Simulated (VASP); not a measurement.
# Li2AlO (P6_3/mmc) in VASP: single point with PBE

Aim: the single point of Li2AlO with PBE.

Everything below comes from runs of VASP 6.6.1. Logs are shortened: lines on timing, memory, paths and dates and some standing lists are left out, and cuts for length are marked.

## 1. The cell of the first run

Symmetry: P6_3/mmc, No. 194, hexagonal system. Conventional cell: a = 2.996 Å, b = 2.996 Å, c = 13.551 Å, α = 90.00°, β = 90.00°, γ = 120.00°. Li (site symmetry 3m) has 3 O at 1.88 Å and 3 Li at 2.27 Å within 2.5 Å. Al (site symmetry -6m2) has 6 Al at 3.00 Å and 6 Li at 3.17 Å and 6 O at 3.80 Å within 3.9 Å. O (site symmetry -3m) has 6 Li at 1.88 Å within 2.5 Å.

## 2. Single point, PBE

The input, INCAR:

```
SYSTEM = Li2AlO
ALGO = Normal ; EDIFF = 1E-6
ENCUT = 750 ; GGA = PE
GGA_COMPAT = .FALSE. ; ISIF = 2
ISMEAR = 0 ; LASPH = .TRUE.
LCHARG = .FALSE. ; LREAL = .FALSE.
LWAVE = .FALSE. ; NBANDS = 25
NELM = 120 ; PREC = Accurate
SIGMA = 0.2
```

The input, KPOINTS:

```
k-points
0
G
  6 6 2
  0 0 0
```

The input, POSCAR:

```
Li2AlO
1.0
    2.9959414688      0.0000000000      0.0000000000
   -1.4979707344      2.5945614202      0.0000000000
    0.0000000000      0.0000000000     13.5514152039
Li Al O
4 2 2
Direct
    0.6666666667      0.3333333333      0.5541992944
    0.3333333333      0.6666666667      0.4458007056
    0.3333333333      0.6666666667      0.0541992944
    0.6666666667      0.3333333333      0.9458007056
    0.6666666667      0.3333333333      0.2500000000
    0.3333333333      0.6666666667      0.7500000000
    0.0000000000      0.0000000000      0.5000000000
    0.0000000000      0.0000000000      0.0000000000
```

Potentials or basis: VASP PAW PBE potentials, release 64 (Li_sv, Al, O).

The run is started by

```bash
cat potpaw_PBE.64/Li_sv/POTCAR potpaw_PBE.64/Al/POTCAR potpaw_PBE.64/O/POTCAR > POTCAR
mpirun -np 1 vasp_std > vasp.out
```

OUTCAR:

```text
SYSTEM = Li2AlO
   EDIFF = 1E-6
   ENCUT = 750
   GGA = PE
   ISIF = 2
   ISMEAR = 0
   LASPH = .TRUE.
   LREAL = .FALSE.
   NELM = 120
   PREC = Accurate

 ion  position               nearest neighbor table
   1  0.667  0.333  0.554-   7 1.88   7 1.88   7 1.88   2 2.27   2 2.27   2 2.27
   2  0.333  0.667  0.446-   7 1.88   7 1.88   7 1.88   1 2.27   1 2.27   1 2.27
   3  0.333  0.667  0.054-   8 1.88   8 1.88   8 1.88   4 2.27   4 2.27   4 2.27
   4  0.667  0.333  0.946-   8 1.88   8 1.88   8 1.88   3 2.27   3 2.27   3 2.27
   5  0.667  0.333  0.250-
   6  0.333  0.667  0.750-
   7  0.000  0.000  0.500-   1 1.88   2 1.88   2 1.88   1 1.88   1 1.88   2 1.88
   8  0.000  0.000  0.000-   3 1.88   4 1.88   3 1.88   4 1.88   4 1.88   3 1.88

  LATTYP: Found a hexagonal cell.
 ALAT       =     2.9959414688
 C/A-ratio  =     4.5232576621

  Lattice vectors:

 A1 = (   2.9959414688,   0.0000000000,   0.0000000000)
 A2 = (  -1.4979707344,   2.5945614202,   0.0000000000)
 A3 = (   0.0000000000,   0.0000000000,  13.5514152039)

Analysis of symmetry for initial positions (statically):
=====================================================================
 Subroutine PRICEL returns:
 Original cell was already a primitive cell.

 Routine SETGRP: Setting up the symmetry group for a
 hexagonal supercell.

 Subroutine GETGRP returns: Found 24 space group operations
 (whereof 12 operations were pure point group operations)
 out of a pool of 24 trial point group operations.

The static configuration has the point symmetry D_3d.
 The point group associated with its full space group is D_6h.

Analysis of symmetry for dynamics (positions and initial velocities):
=====================================================================
 Subroutine PRICEL returns:
 Original cell was already a primitive cell.

 Routine SETGRP: Setting up the symmetry group for a
 hexagonal supercell.

 Subroutine GETGRP returns: Found 24 space group operations
 (whereof 12 operations were pure point group operations)
 out of a pool of 24 trial point group operations.

The dynamic configuration has the point symmetry D_3d.
 The point group associated with its full space group is D_6h.

 Subroutine INISYM returns: Found 24 space group operations
 (whereof 12 operations are pure point group operations),
 and found     1 'primitive' translations

----------------------------------------------------------------------------------------

                                     Primitive cell

  volume of cell :     105.3372

  direct lattice vectors                    reciprocal lattice vectors
     2.995941469  0.000000000  0.000000000     0.333784892  0.192710797  0.000000000
    -1.497970734  2.594561420  0.000000000     0.000000000  0.385421595  0.000000000
     0.000000000  0.000000000 13.551415204     0.000000000  0.000000000  0.073793031

  length of vectors
     2.995941469  2.995941469 13.551415204     0.385421595  0.385421595  0.073793031

  position of ions in fractional coordinates (direct lattice)
     0.666666667  0.333333333  0.554199294
     0.333333333  0.666666667  0.445800706
     0.333333333  0.666666667  0.054199294
     0.666666667  0.333333333  0.945800706
     0.666666667  0.333333333  0.250000000
     0.333333333  0.666666667  0.750000000
     0.000000000  0.000000000  0.500000000
     0.000000000  0.000000000  0.000000000

  ion indices of the primitive-cell ions
   primitive index   ion index
                 1           1
                 2           2
                 3           3
                 4           4
                 5           5
                 6           6
                 7           7
                 8           8

----------------------------------------------------------------------------------------

 KPOINTS: k-points

Automatic generation of k-mesh.
 Grid dimensions read from file:
 generate k-points for:    6    6    2

 Generating k-lattice:

  Cartesian coordinates                     Fractional coordinates (reciprocal lattice)
     0.055630815  0.032118466  0.000000000     0.166666667  0.000000000  0.000000000
     0.000000000  0.064236932  0.000000000     0.000000000  0.166666667  0.000000000
     0.000000000  0.000000000  0.036896515     0.000000000  0.000000000  0.500000000

  Length of vectors
     0.064236932  0.064236932  0.036896515

  Shift w.r.t. Gamma in fractional coordinates (k-lattice)
     0.000000000  0.000000000  0.000000000

 Subroutine IBZKPT returns following result:
 ===========================================

 Found     14 irreducible k-points:

 Following reciprocal coordinates:
            Coordinates               Weight
  0.000000  0.000000  0.000000      1.000000
  0.166667  0.000000  0.000000      6.000000
  0.333333  0.000000  0.000000      6.000000
  0.500000  0.000000  0.000000      3.000000
  0.166667  0.166667  0.000000      6.000000
  0.333333  0.166667  0.000000     12.000000
  0.333333  0.333333  0.000000      2.000000
  0.000000  0.000000  0.500000      1.000000
  0.166667  0.000000  0.500000      6.000000
  0.333333  0.000000  0.500000      6.000000
  0.500000  0.000000  0.500000      3.000000
  0.166667  0.166667  0.500000      6.000000
  0.333333  0.166667  0.500000     12.000000
  0.333333  0.333333  0.500000      2.000000
   k-points           NKPTS =     14   k-points in BZ     NKDIM =     14   number of bands    NBANDS=     25
   number of dos      NEDOS =    301   number of ions     NIONS =      8
   total plane-waves  NPLWV =  98784
   dimension x,y,z NGX =    28 NGY =   28 NGZ =  126
   dimension x,y,z NGXF=    56 NGYF=   56 NGZF=  252
   ions per type =               4   2   2
   NGX,Y,Z   is equivalent  to a cutoff of  15.54, 15.54, 15.46 a.u.
   NGXF,Y,Z  is equivalent  to a cutoff of  31.07, 31.07, 30.91 a.u.
 SYSTEM =  Li2AlO
   PREC   = accura    normal or accurate (medium, high low for compatibility)
   ISTART =      0    job   : 0-new  1-cont  2-samecut
   ICHARG =      2    charge: 1-file 2-atom 10-const
   ISPIN  =      1    spin polarized calculation?
   LNONCOLLINEAR =      F non collinear calculations
   LSORBIT =      F    spin-orbit coupling
   LASPH  =      T    aspherical Exc in radial PAW
   ENCUT  =  750.0 eV  55.12 Ry    7.42 a.u.   6.69  6.69 30.26*2*pi/ulx,y,z
   NELM   =    120;   NELMIN=  2; NELMDL= -5     # of ELM steps
   EDIFF  = 0.1E-05   stopping-criterion for ELM
   LREAL  =      F    real-space projection
   EDIFFG = 0.1E-04   stopping-criterion for IOM
   NSW    =      0    number of steps for IOM
   IBRION =     -1    ionic relax: 0-MD 1-quasi-New 2-CG
   NFREE  =      0    steps in history (QN), initial steepest desc. (CG)
   ISIF   =      2    stress and relaxation
   ISYM   =      2    0-nonsym 1-usesym 2-fastsym
   POTIM  = 0.5000    time-step for ionic-motion
   TEBEG  =    0.0;   TEEND  =   0.0 temperature during run
   PSTRESS=    0.0 pullay stress
   NELECT =      30.0000    total number of electrons
   NUPDOWN=      -1.0000    fix difference up-down
   EMIN   =  10.00;   EMAX   =-10.00  energy-range for DOS
   EFERMI =   0.00;   METHOD = LEGACY
   ISMEAR =     0;   SIGMA  =   0.20  broadening in eV -4-tet -1-fermi 0-gaus
   EFERMI_NEDOS =   21; number of points for ismear=-14 and -15
   IALGO  =     38    algorithm
   IMIX   =      4    mixing-type and parameters
     AMIX     =   0.40;   BMIX     =  1.00
     AMIX_MAG =   1.60;   BMIX_MAG =  1.00
  volume/ion in A,a.u.               =      13.17        88.86
  Fermi-wavevector in a.u.,A,eV,Ry     =   1.077096  2.035417 15.784620  1.160137
  Thomas-Fermi vector in A             =   2.212999
   LORBIT       =      0    0 simple, 1 ext, 2 COOP (PROOUT), +10 PAW based schemes
   GGA     = PE    functional components
   LHFCALC =     F    Hartree Fock is set to
   AEXX    =    0.0000 exact exchange contribution
   IVDW    =     0    specifies the selected vdW correction
   LEPSILON=     F    determine dielectric tensor
   LRPA    =     F    only Hartree local field effects (RPA)
 non-spin polarized calculation
 Gauss-broadening in eV      SIGMA  =   0.20
  energy-cutoff  :      750.00
  volume of cell :      105.34
 maximum number of plane-waves:      4944
 NGX is ok and might be reduce to    28

 number of electron      29.9999992 magnetization

 Free energy of the ion-electron system (eV)
  ---------------------------------------------------
  ext. energy  EPLUGINS =         0.00000000
  ---------------------------------------------------
  free energy    TOTEN  =       -33.28575194 eV

  energy without entropy =      -33.20459217  energy(sigma->0) =      -33.24517206

 E-fermi :   2.7972     XC(G=0):  -8.9669

 val. band max:        2.6754469366   @ k =   0.3333   0.3333   0.0000
 cond. band min:       2.8106618408   @ k =   0.3333   0.1667   0.0000
 fundamental gap:      0.1352149042
 Fermi energy:         2.7972353703

 k-point     1 :       0.0000    0.0000    0.0000
  band No.  band energies     occupation
      1     -40.6771      2.00000
      2     -40.6771      2.00000
      3     -40.4742      2.00000
      4     -40.4742      2.00000
      5     -13.3620      2.00000
      6     -13.3611      2.00000
[... 17 lines left out ...]
     24      14.2423      0.00000
     25      14.3017      0.00000

 k-point     2 :       0.1667    0.0000    0.0000
  band No.  band energies     occupation
      1     -40.6586      2.00000
      2     -40.6586      2.00000
      3     -40.4804      2.00000
      4     -40.4804      2.00000
      5     -13.2998      2.00000
      6     -13.2992      2.00000
[... 17 lines left out ...]
     24      13.2479      0.00000
     25      13.3081      0.00000

 k-point     3 :       0.3333    0.0000    0.0000
  band No.  band energies     occupation
      1     -40.6146      2.00000
      2     -40.6146      2.00000
      3     -40.4997      2.00000
      4     -40.4997      2.00000
      5     -13.1662      2.00000
      6     -13.1658      2.00000
[... 17 lines left out ...]
     24      10.4866      0.00000
     25      12.5429      0.00000

 k-point     4 :       0.5000    0.0000    0.0000
  band No.  band energies     occupation
      1     -40.5830      2.00000
      2     -40.5830      2.00000
      3     -40.5190      2.00000
      4     -40.5190      2.00000
      5     -13.0942      2.00000
      6     -13.0940      2.00000
[... 17 lines left out ...]
     24      10.6001      0.00000
     25      11.9877      0.00000

 k-point     5 :       0.1667    0.1667    0.0000
  band No.  band energies     occupation
      1     -40.6271      2.00000
      2     -40.6271      2.00000
      3     -40.4935      2.00000
      4     -40.4935      2.00000
      5     -13.2004      2.00000
      6     -13.2000      2.00000
[... 17 lines left out ...]
     24      12.0004      0.00000
     25      12.7506      0.00000

 k-point     6 :       0.3333    0.1667    0.0000
  band No.  band energies     occupation
      1     -40.5838      2.00000
      2     -40.5837      2.00000
      3     -40.5183      2.00000
      4     -40.5183      2.00000
      5     -13.0922      2.00000
      6     -13.0920      2.00000
[... 17 lines left out ...]
     24      10.8441      0.00000
     25      11.9032      0.00000
[... 113 lines left out ...]
 k-point    11 :       0.5000    0.0000    0.5000
  band No.  band energies     occupation
      1     -40.5830      2.00000
      2     -40.5830      2.00000
      3     -40.5190      2.00000
      4     -40.5190      2.00000
      5     -13.0941      2.00000
      6     -13.0941      2.00000
[... 17 lines left out ...]
     24       9.9471      0.00000
     25      11.8763      0.00000

 k-point    12 :       0.1667    0.1667    0.5000
  band No.  band energies     occupation
      1     -40.6271      2.00000
      2     -40.6271      2.00000
      3     -40.4935      2.00000
      4     -40.4935      2.00000
      5     -13.2002      2.00000
      6     -13.2002      2.00000
[... 17 lines left out ...]
     24      11.8517      0.00000
     25      13.1864      0.00000

 k-point    13 :       0.3333    0.1667    0.5000
  band No.  band energies     occupation
      1     -40.5837      2.00000
      2     -40.5837      2.00000
      3     -40.5183      2.00000
      4     -40.5183      2.00000
      5     -13.0921      2.00000
      6     -13.0921      2.00000
[... 17 lines left out ...]
     24      10.4260      0.00000
     25      12.0116      0.00000

 k-point    14 :       0.3333    0.3333    0.5000
  band No.  band energies     occupation
      1     -40.5479      2.00000
      2     -40.5479      2.00000
      3     -40.5479      2.00000
      4     -40.5479      2.00000
      5     -13.0522      2.00000
      6     -13.0522      2.00000
[... 17 lines left out ...]
     24       9.0444      0.00000
     25      11.7189      0.00000

------------------------ aborting loop because EDIFF is reached ----------------------------------------

  FORCE on cell =-STRESS in cart. coord.  units (eV):
  Direction    XX          YY          ZZ          XY          YZ          ZX
  --------------------------------------------------------------------------------------
  -------------------------------------------------------------------------------------
  Total        0.2143034      0.2143034      0.4403877      0.0000000      0.0000000      0.0000000
  in kB        3.2595503      3.2595503      6.6982886      0.0000000      0.0000000      0.0000000
  external PRESSURE =       4.4057964 kB  Pullay stress =       0.0000000 kB

 VOLUME and BASIS-vectors are now :
 -----------------------------------------------------------------------------
  energy-cutoff  :      750.00
  volume of cell :      105.34
      direct lattice vectors                 reciprocal lattice vectors
     2.995941469  0.000000000  0.000000000     0.333784892  0.192710797  0.000000000
    -1.497970734  2.594561420  0.000000000     0.000000000  0.385421595  0.000000000
     0.000000000  0.000000000 13.551415204     0.000000000  0.000000000  0.073793031

 POSITION                                       TOTAL-FORCE (eV/Angst)
 -----------------------------------------------------------------------------------
      1.49797      0.86485      7.51018         0.000000     -0.000000      0.014666
     -0.00000      1.72971      6.04123        -0.000000      0.000000     -0.014666
     -0.00000      1.72971      0.73448        -0.000000     -0.000000      0.014666
      1.49797      0.86485     12.81694         0.000000      0.000000     -0.014666
      1.49797      0.86485      3.38785         0.000000      0.000000      0.000000
     -0.00000      1.72971     10.16356        -0.000000     -0.000000      0.000000
      0.00000      0.00000      6.77571         0.000000      0.000000      0.000000
      0.00000      0.00000      0.00000         0.000000      0.000000      0.000000
 -----------------------------------------------------------------------------------
    total drift:                               -0.000000      0.000000      0.000000

  FREE ENERGIE OF THE ION-ELECTRON SYSTEM (eV)
  ---------------------------------------------------
  free  energy   TOTEN  =       -33.2857519401 eV

  energy  without entropy=      -33.2045921733  energy(sigma->0) =      -33.24517206
```

Wall time 70 s (1 thread of Intel Xeon 8481C, shared host); peak memory 0.3 GiB.

Results:

* Free energy: -33.2858 eV
* Pressure: 0.4 GPa
* Largest force: 0.015 eV/Å
* Band gap on the k mesh: zero (bands 15 and 16 overlap by 2.07 eV)

Forces in eV/Å, atoms in the order of the input:
```
Li   0.000  0.000  0.015
Li   0.000  0.000 -0.015
Li   0.000  0.000  0.015
Li   0.000  0.000 -0.015
Al   0.000  0.000  0.000
Al   0.000  0.000  0.000
O    0.000  0.000  0.000
O    0.000  0.000  0.000
```

Stress tensor (GPa, compression positive):
```
0.33 0.00 0.00
0.00 0.33 0.00
0.00 0.00 0.67
```

Levels at points of the mesh, in eV from the Fermi level:
```csv
k point,band 11,band 12,band 13,band 14,band 15,band 16,band 17,band 18,band 19,band 20
"(0.00, 0.00, 0.00)",-1.96,-0.50,-0.50,-0.50,-0.50,0.11,3.89,5.38,8.66,10.05
"(0.50, 0.00, 0.00)",-2.30,-2.13,-1.58,-1.39,-1.39,-1.04,2.12,2.81,3.96,4.59
"(0.00, 0.00, 0.50)",-0.68,-0.68,-0.50,-0.50,-0.50,-0.50,4.64,4.64,9.27,9.27
"(0.50, 0.00, 0.50)",-2.24,-2.24,-1.39,-1.39,-1.30,-1.30,2.45,2.45,4.25,4.25
```

Caveat: the k points lie up to 0.40 Å⁻¹ apart, too coarse for converged energies and pressures of a metal.

The gap in the log of VASP goes by the Fermi energy; the results here count the filled bands.